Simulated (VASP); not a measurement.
Input of a VASP 6.6.1 run:

The input INCAR:

```
ALGO = Normal ; EDIFF = 1E-7
EDIFFG = -0.01 ; ENCUT = 600
GGA = PE ; IBRION = 2
ISIF = 3 ; ISMEAR = 0
LASPH = True ; LCHARG = False
LREAL = False ; LWAVE = False
NELM = 100 ; NSW = 100
PREC = Accurate ; SIGMA = 0.1
```

The input KPOINTS:

```
k-points
0
Gamma
  10 10 4
```

POSCAR

```
AlIn3As4
1.0
    4.3130454653      0.0000000000      0.0000000000
    0.0000000000      4.3130454653      0.0000000000
    0.0000000000      0.0000000000     12.0557717422
Al In As
1 3 4
Direct
    0.5000000000      0.5000000000      0.5000000000
    0.0000000000      0.0000000000      0.7403168454
    0.5000000000      0.5000000000      0.0000000000
    0.0000000000      0.0000000000      0.2596831546
    0.5000000000      0.0000000000      0.1298503825
    0.0000000000      0.5000000000      0.3910241180
    0.5000000000      0.0000000000      0.6089758820
    0.0000000000      0.5000000000      0.8701496175
```

Potentials or basis: VASP PAW PBE potentials, release 64 (Al, In_d, As).

Command:

```sh
$ cat potpaw_PBE.64/Al/POTCAR potpaw_PBE.64/In_d/POTCAR potpaw_PBE.64/As/POTCAR > POTCAR
$ mpirun -np 1 vasp_std > vasp.out
```

(1) Estimate the relaxed cell.

(2) Estimate the band gap on the k mesh.

(3) Predict the relaxed volume.

Answers

(1) a = 4.288 Å, b = 4.288 Å, c = 12.162 Å, α = 90.00°, β = 90.00°, γ = 90.00°.

(2) zero (filled and empty bands touch).

(3) 27.96 Å³/atom.

Caveat: semilocal functionals underestimate gaps, and a narrow one can read as zero; spin-orbit coupling is left out, which moves the levels of the heavy elements.

Cost: the PBE cell relaxation behind this (8 atoms in its input) needed 21 min (wall time) on one MPI rank of Intel Xeon 6975P-C (Granite Rapids). The host was shared, so the time is rough.
